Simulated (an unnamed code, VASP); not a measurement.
# Te in VASP and in the unnamed code

```
Te
1.0
     4.52261    0.00000    0.00000
    -2.26130    3.91669    0.00000
     0.00000    0.00000    5.77681
Te
3
Direct
  0.72530 0.00000 0.33333
  0.00000 0.72530 0.66667
  0.27470 0.27470 0.00000
```

Change from the starting cell: strain along c alone, the other axes held, atoms relaxed: -3.0 %.

Alike in both runs: functional PBE; k mesh 12 × 12 × 6; occupations gaussian, width 0.01 eV; no spin polarisation.

The unnamed code relaxed the structure, and its values are those at the end. VASP's run is a single point on that final structure, the one shown.

|  | VASP | unnamed code |
| --- | --- | --- |
| version | VASP 6.6.1 | unnamed code |
| potentials or method | VASP PAW PBE potentials, release 64 (Te) | scalar-relativistic, plane waves, PAW |
| plane-wave cutoff (eV) | 520 | 420 |
| valence electrons in the cell | 18 | 48 |

The unnamed code gave:

```
gap on the k mesh at the Fermi level (eV) : 0.20
least direct gap on the mesh (eV)         : 0.38
pressure (GPa)                            : 1.1
rms of the force components (eV/Å)        : 0.001
```

**Question.** Estimate VASP's values.

**Answer.** gap on the k mesh at the Fermi level (eV): 0.20; least direct gap on the mesh (eV): 0.37; pressure (GPa): 1.1; rms of the force components (eV/Å): 0.006.

With one functional, cell and mesh, what is left measures potentials, basis and numerics. VASP's potentials hold 18 valence electrons a cell and the unnamed code's 48, so a difference there can come from the potentials and not from the codes. The unnamed code's warnings: stress scf threshold loose.

Spin-orbit coupling is off throughout.

Cost of the runs:

- unnamed code: 69 s of wall time on 1 thread of an Arm Neoverse V1, started by `dft run input.yaml --threads 1 --pin off --max-ram 2560MiB --backend cpu --events-out ev --progress --plain --runs-dir out`.

Each run was timed once on a shared host, so it is rough. The unnamed code's time covers its whole relaxation, of 3 steps. The unnamed code was a development build. These times show the scale of the cost.
